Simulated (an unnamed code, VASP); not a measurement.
# Ba in VASP and in the unnamed code

```
Ba
1.0
     3.81145    0.00000    0.00000
     0.00000    3.81145    0.00000
     0.00000    0.00000    3.81338
Ba
1
Direct
  0.50000 0.50000 0.50000
```

Alike in both runs: functional BLYP; dispersion D3(BJ); k mesh 8 × 8 × 9; no spin polarisation.

The unnamed code relaxed the structure, and its values are those at the end. VASP's run is a single point on that final structure, the one shown.

```csv
,VASP,unnamed code
version,VASP 6.6.1,unnamed code
potentials or method,"VASP PAW PBE potentials, release 64 (Ba_sv), cutoff 520 eV","plane waves, PAW"
occupations,"fermi-dirac, width 0.1 eV",fermi-dirac
valence electrons in the cell,10,10
```

```csv
,VASP,unnamed code,unnamed code less VASP
pressure (GPa),0.2,0.0,-0.21
```

VASP's potentials were made for PBE, not for BLYP.

Spin-orbit coupling is off throughout.
